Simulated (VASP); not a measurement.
# HW16S32 (a cell with a defect) in VASP: further runs, part 2 of 3

VASP 6.6.1. Earlier steps stand in the parts before.

## 3. Single point, PBE, collinear spin

INCAR reads:

```
PREC     = Accurate       # precision mode
ENCUT    = 520            # plane-wave cutoff, eV
EDIFF    = 1E-6           # SCF threshold, eV
ISMEAR   = 0              # smearing method
SIGMA    = 0.05           # smearing width, eV
LREAL    = Auto         
LASPH    = T              # aspherical terms in the spheres
NELM     = 150            # most SCF steps
ALGO     = Normal         # electronic algorithm
ISIF     = 2              # what is computed and relaxed
LWAVE    = F              # write WAVECAR
LCHARG   = F              # write CHGCAR
ISPIN    = 2              # spin polarisation
MAGMOM   = 0 0 0 0 0 0 0 0 0 0 0 0 0 0 0 0 0 0 0.5 0 0 0 0 0 0.5 0 0 0 0 0 0 0 0 0 0 0 0 0 0 0 0 0.5 0 0 0 0 0 0 0.5 # initial moments
LORBIT   = 11             # projections on sites
LMAXMIX  = 4              # l up to which the mixer works
GGA      = PE             # functional
NBANDS   = 242            # bands
LUSENCCL = F
```

KPOINTS reads:

```
Automatic mesh
0
Gamma
  2 1 1
```

POSCAR reads:

```
HW16S32
1.0
   -3.1580000000     -5.4698160000     -0.0000010000
    9.4740000000     -5.4698160000      0.0000000000
    0.0000000000      1.8232720000     12.3266670000
W S H
16 32 1
Direct
    0.0042831395      0.0014109470      0.0005355143
    0.5034999794      0.0011753739      0.0007869317
    0.2512838319      0.2517292946      0.0015278296
    0.3772795251      0.1256786095      0.5030383365
    0.7529983090      0.2519098635      0.0006236264
    0.8773583541      0.1260310168      0.5028483326
    0.5042494597      0.5007314714     -0.0012212089
    0.6277678629      0.3760443761      0.5034843405
    0.0058115823      0.5009489108      0.0007962232
    0.1272289813      0.3758078726      0.5034470636
    0.7548965420      0.7510518862      0.0003824491
    0.8771764783      0.6259079265      0.5030180445
    0.2547910155      0.7504945213      0.0004199647
    0.3769131848      0.6259167350      0.5032917132
    0.1271666691      0.8756004164      0.5026260763
    0.6271882724      0.8757738133      0.5025936876
    0.0950535955      0.0318343172      0.3749931585
    0.5951535123      0.0319998446      0.3750251033
    0.3458217958      0.2818668215      0.3759093463
    0.4708170308      0.1574687658      0.8733700285
    0.8453686930      0.2823444953      0.3752640745
    0.9711803273      0.1575482069      0.8728076445
    0.5945756799      0.5319473575      0.3752958121
    0.7232361963      0.4082750810      0.8725043340
    0.0949003937      0.5320052271      0.3757331679
    0.2220892591      0.4069021599      0.8724862558
    0.8449374962      0.7817862274      0.3748316070
    0.9722177630      0.6576577585      0.8724582802
    0.3450499094      0.7815954613      0.3749522702
    0.4729728311      0.6566892293      0.8722424677
    0.2218921232      0.9070949902      0.8729334991
    0.7220965876      0.9074412474      0.8732349836
    0.1592022363      0.0530286506      0.6306120218
    0.6595484608      0.0531298110      0.6305763962
    0.4095399992      0.3031222292      0.6312272703
    0.5356462135      0.1782923407      0.1286522679
    0.9097591029      0.3031657197      0.6310873979
    0.0337071725      0.1786499138      0.1290175650
    0.6594304565      0.5536954869      0.6309685572
    0.7865087535      0.4285865916      0.1285103850
    0.1592098017      0.5532803359      0.6312857689
    0.2699745498      0.4247326024      0.1333304035
    0.9093819517      0.8033745153      0.6305437057
    0.0364082143      0.6792938541      0.1285386465
    0.4092888363      0.8035376420      0.6306106225
    0.5368421382      0.6777373147      0.1276837457
    0.2860724619      0.9279667267      0.1286497092
    0.7866374325      0.9284107863      0.1282051581
    0.1577550655      0.3880022631      0.2201198958
```

Potentials or basis: VASP PAW PBE potentials, release 64 (W_sv, S, H).

On the command line:

```bash
cat potpaw_PBE.64/W_sv/POTCAR potpaw_PBE.64/S/POTCAR potpaw_PBE.64/H/POTCAR > POTCAR
mpirun -np 1 vasp_std > vasp.out
```

OUTCAR:

```text
PREC = Accurate
   ENCUT = 520
   EDIFF = 1E-6
   ISMEAR = 0
   LREAL = Auto
   LASPH = T
   NELM = 150
   ISIF = 2
   ISPIN = 2
   LORBIT = 11
   GGA = PE

 ion  position               nearest neighbor table
   1  0.004  0.001  0.001-  32 2.41  31 2.41  48 2.41  22 2.41  38 2.41  47 2.41   3 3.15   2 3.15
                            11 3.16   2 3.16   5 3.17  13 3.17
   2  0.503  0.001  0.001-  36 2.41  20 2.41  32 2.41  31 2.41  47 2.41  48 2.41   1 3.15  13 3.16
                             1 3.16  11 3.16   5 3.16   3 3.17
   3  0.251  0.252  0.002-  42 2.41  38 2.41  22 2.41  26 2.41  36 2.42  20 2.42   9 3.14   5 3.15
                             1 3.15   7 3.16   2 3.17   5 3.17
   4  0.377  0.126  0.503-  19 2.41  33 2.41  34 2.41  18 2.41  17 2.41  35 2.41  16 3.16   6 3.16
                            15 3.16   6 3.16  10 3.16   8 3.16
   5  0.753  0.252  0.001-  40 2.40  20 2.41  38 2.41  22 2.41  36 2.41  24 2.42   7 3.14   3 3.15
                             9 3.16   2 3.16   1 3.17   3 3.17
   6  0.877  0.126  0.503-  34 2.41  17 2.41  21 2.41  33 2.41  18 2.41  37 2.41  10 3.15   8 3.16
                             4 3.16   4 3.16  16 3.16  15 3.16
   7  0.504  0.501  0.999-  24 2.39  30 2.40  26 2.40  46 2.42  40 2.42  42 2.55   5 3.14   9 3.15
                            13 3.15  11 3.16   3 3.16   9 3.16
   8  0.628  0.376  0.503-  19 2.41  37 2.41  39 2.41  21 2.41  35 2.41  23 2.41  10 3.15  12 3.16
                             6 3.16  14 3.16  10 3.16   4 3.16
   9  0.006  0.501  0.001-  42 2.39  26 2.41  24 2.41  40 2.41  44 2.42  28 2.42   3 3.14  13 3.15
[... 38 lines left out ...]
  40  0.787  0.429  0.129-   5 2.40   9 2.41   7 2.42
  41  0.159  0.553  0.631-  14 2.41  10 2.41  12 2.41
  42  0.270  0.425  0.133-  49 1.45   9 2.39   3 2.41   7 2.55
  43  0.909  0.803  0.631-  15 2.41  12 2.41  16 2.41
  44  0.036  0.679  0.129-  11 2.41  13 2.41   9 2.42
  45  0.409  0.804  0.631-  14 2.41  15 2.41  16 2.41
  46  0.537  0.678  0.128-  13 2.41  11 2.41   7 2.42
  47  0.286  0.928  0.129-   2 2.41  13 2.41   1 2.41
  48  0.787  0.928  0.128-   1 2.41  11 2.41   2 2.41
  49  0.158  0.388  0.220-  42 1.45

  LATTYP: Found a triclinic cell.
 ALAT       =     6.3159996100
 B/A-ratio  =     3.3752483849
 C/A-ratio  =     2.6253187442
 COS(alpha) =     0.0403674959
 COS(beta)  =     0.6665856118
 COS(gamma) =     0.6666177317

  Lattice vectors:

 A1 = (   3.1580000000,   5.4698160000,   0.0000010000)
 A2 = (  15.7900000000,   7.2930880000,  12.3266690000)
 A3 = (   6.3160000000,   9.1163600000, -12.3266650000)

Analysis of symmetry for initial positions (statically):
=====================================================================
 Subroutine PRICEL returns:
 Original cell was already a primitive cell.

 Routine SETGRP: Setting up the symmetry group for a
 triclinic supercell.

 Subroutine GETGRP returns: Found  1 space group operations
 (whereof  1 operations were pure point group operations)
 out of a pool of  2 trial point group operations.

The static configuration has the point symmetry C_1 .

Analysis of symmetry for dynamics (positions and initial velocities):
=====================================================================
 Subroutine PRICEL returns:
 Original cell was already a primitive cell.

 Routine SETGRP: Setting up the symmetry group for a
 triclinic supercell.

 Subroutine GETGRP returns: Found  1 space group operations
[... 199 lines left out ...]
   NELECT =     417.0000    total number of electrons
   NUPDOWN=      -1.0000    fix difference up-down
   EMIN   =  10.00;   EMAX   =-10.00  energy-range for DOS
   EFERMI =   0.00;   METHOD = LEGACY
   ISMEAR =     0;   SIGMA  =   0.05  broadening in eV -4-tet -1-fermi 0-gaus
   EFERMI_NEDOS =   21; number of points for ismear=-14 and -15
   IALGO  =     38    algorithm
   IMIX   =      4    mixing-type and parameters
     AMIX     =   0.40;   BMIX     =  1.00
     AMIX_MAG =   1.60;   BMIX_MAG =  1.00
  volume/ion in A,a.u.               =      17.38       117.30
[... 22 lines left out ...]
  ---------------------------------------------------
  free energy    TOTEN  =      -378.66223501 eV

  energy without entropy =     -378.66223501  energy(sigma->0) =     -378.66223501

 E-fermi :   8.0149     XC(G=0): -10.9775

 val. band max:        7.7868819878   @ k =   0.5000   0.0000   0.0000
 cond. band min:       8.2407129225   @ k =   0.0000   0.0000   0.0000
 fundamental gap:      0.4538309347
 Fermi energy:         8.0149443180

 spin component 1

 k-point     1 :       0.0000    0.0000    0.0000
  band No.  band energies     occupation
      1     -67.1164      1.00000
      2     -67.1118      1.00000
      3     -67.1095      1.00000
      4     -67.1052      1.00000
      5     -67.1049      1.00000
      6     -67.1007      1.00000
[... 435 lines left out ...]
    219       9.0979      0.00000
    220       9.2066      0.00000
 Fermi energy:         8.0149443180

 spin component 2

 k-point     1 :       0.0000    0.0000    0.0000
  band No.  band energies     occupation
      1     -67.1164      1.00000
      2     -67.1118      1.00000
      3     -67.1095      1.00000
      4     -67.1052      1.00000
      5     -67.1049      1.00000
      6     -67.1007      1.00000
[... 435 lines left out ...]
    219       9.0979      0.00000
    220       9.2066      0.00000
 [bands above 220 left out]

------------------------ aborting loop because EDIFF is reached ----------------------------------------

  FORCE on cell =-STRESS in cart. coord.  units (eV):
  Direction    XX          YY          ZZ          XY          YZ          ZX
  --------------------------------------------------------------------------------------
  -------------------------------------------------------------------------------------
  Total       22.0441554     20.1871266     19.5070856     -2.5596686      0.3026969      0.2254275
  in kB       41.4680446     37.9747218     36.6954725     -4.8150837      0.5694139      0.4240598
  external PRESSURE =      38.7127463 kB  Pullay stress =       0.0000000 kB

 VOLUME and BASIS-vectors are now :
 -----------------------------------------------------------------------------
  energy-cutoff  :      520.00
  volume of cell :      851.71
      direct lattice vectors                 reciprocal lattice vectors
    -3.158000000 -5.469816000 -0.000001000    -0.079164029 -0.137116132  0.020281233
     9.474000000 -5.469816000  0.000000000     0.079164027 -0.045705377  0.006760411
     0.000000000  1.823272000 12.326667000    -0.000000006 -0.000000011  0.081124932

 POSITION                                       TOTAL-FORCE (eV/Angst)
 -----------------------------------------------------------------------------------
     -0.00016     -0.03017      0.00660        -0.008508      0.003246     -0.004172
     -1.57892     -2.75905      0.00970         0.002611     -0.004241     -0.000382
      1.59133     -2.74860      0.01883        -0.039124      0.020595     -0.012228
     -0.00077     -1.83391      6.20079        -0.000121      0.003368      0.004752
      0.00863     -5.49553      0.00769         0.001952     -0.007694     -0.003675
     -1.57668     -4.57153      6.19844        -0.001469     -0.000274      0.001851
[... 41 lines left out ...]
      6.31156     -9.14725      1.58034        -0.001710      0.002219      0.000228
      3.17774     -2.58385      2.71334        -0.006042     -0.010783     -0.028365
 -----------------------------------------------------------------------------------
    total drift:                                0.024163     -0.016853     -0.005464

  FREE ENERGIE OF THE ION-ELECTRON SYSTEM (eV)
  ---------------------------------------------------
  free  energy   TOTEN  =      -378.6622350085 eV

  energy  without entropy=     -378.6622350085  energy(sigma->0) =     -378.66223501

 total charge

# of ion       s       p       d       tot
------------------------------------------
    1        2.315   6.330   3.388  12.034
    2        2.318   6.331   3.380  12.029
    3        2.314   6.330   3.392  12.036
    4        2.317   6.331   3.384  12.033
    5        2.316   6.331   3.382  12.029
    6        2.317   6.331   3.383  12.031
[... 41 lines left out ...]
   48        1.360   2.367   0.000   3.727
   49        0.507   0.030   0.000   0.537
--------------------------------------------------
tot         81.065 177.078  54.187 312.329

 magnetization (x)

# of ion       s       p       d       tot
------------------------------------------
    1        0.000  -0.000   0.000  -0.000
    2        0.000   0.000  -0.000  -0.000
    3        0.000  -0.000  -0.000  -0.000
    4        0.000  -0.000  -0.000  -0.000
    5        0.000  -0.000   0.000   0.000
    6        0.000   0.000  -0.000  -0.000
[... 41 lines left out ...]
   48       -0.000   0.000   0.000   0.000
   49        0.000   0.000   0.000   0.000
--------------------------------------------------
tot          0.000  -0.000  -0.000  -0.000
```

Run time: 4.8 min. Hardware: 1 × NVIDIA H100 80GB with 1 thread of AMD EPYC 7R13 (Zen 3), shared host; peak memory 2.1 GiB.

What came out:

| Item | Value |
| --- | --- |
| Free energy | -378.6622 eV |
| Pressure | 3.9 GPa |
| Largest force | 0.072 eV/Å |
| Net moment | 0.00 μB per cell |
| Valence electrons inside the program's atomic spheres | W 12.03, 12.04, 12.02, 12.05 (each value once); S 3.73, 3.72 (each value once); H 0.54 |

Forces in eV/Å, atoms in the order of the input:
```
W   -0.009  0.003 -0.004
W    0.003 -0.004  0.000
W   -0.039  0.021 -0.012
W    0.000  0.003  0.005
W    0.002 -0.008 -0.004
W   -0.001  0.000  0.002
W    0.010  0.010 -0.001
W    0.001 -0.005 -0.001
W    0.013  0.000 -0.020
W    0.011  0.002  0.005
W    0.004 -0.003  0.003
W   -0.006  0.005 -0.001
W   -0.007  0.000  0.003
W   -0.002  0.002  0.002
W    0.000  0.002  0.004
W   -0.001  0.000  0.002
S    0.002 -0.004 -0.003
S   -0.001 -0.003 -0.003
S    0.001 -0.007 -0.006
S    0.002  0.007 -0.006
S   -0.001 -0.002 -0.003
S    0.004  0.003 -0.006
S   -0.002 -0.007  0.002
S   -0.001  0.001 -0.002
S   -0.002 -0.006 -0.004
S   -0.002  0.002  0.000
S   -0.002 -0.004 -0.001
S    0.001  0.002 -0.003
S   -0.001 -0.001  0.001
S    0.001  0.004 -0.001
S    0.005  0.002 -0.003
S    0.003 -0.001 -0.002
S   -0.001 -0.001  0.002
S   -0.001 -0.001  0.001
S   -0.001  0.002  0.000
S    0.006  0.005  0.002
S   -0.001 -0.001  0.001
S    0.006 -0.007 -0.005
S    0.000  0.001  0.001
S    0.002 -0.002  0.006
S    0.000  0.002 -0.001
S    0.017 -0.003  0.070
S   -0.001 -0.001  0.000
S   -0.001  0.001  0.002
S    0.002 -0.001  0.001
S    0.000  0.000  0.003
S   -0.004  0.003  0.002
S   -0.002  0.002  0.000
H   -0.006 -0.011 -0.028
```

Levels at points of the mesh, in eV from the Fermi level:
Spin up:
| k point | band 205 | band 206 | band 207 | band 208 | band 209 | band 210 | band 211 | band 212 |
| --- | --- | --- | --- | --- | --- | --- | --- | --- |
| (0.00, 0.00, 0.00) | -1.75 | -1.73 | -1.70 | -0.55 | 0.23 | 0.79 | 0.86 | 1.03 |
| (0.50, 0.00, 0.00) | -1.40 | -1.33 | -1.31 | -1.29 | -0.23 | 0.64 | 0.66 | 0.72 |
Spin down:
```tsv
k point	band 205	band 206	band 207	band 208	band 209	band 210	band 211	band 212
(0.00, 0.00, 0.00)	-1.75	-1.73	-1.70	-0.55	0.23	0.79	0.86	1.03
(0.50, 0.00, 0.00)	-1.40	-1.33	-1.31	-1.29	-0.23	0.64	0.66	0.72
```

Caveat: the k points lie up to 0.58 Å⁻¹ apart; spin-orbit coupling is left out, which moves the levels of the heavy elements.

[end of part 2 of 3]
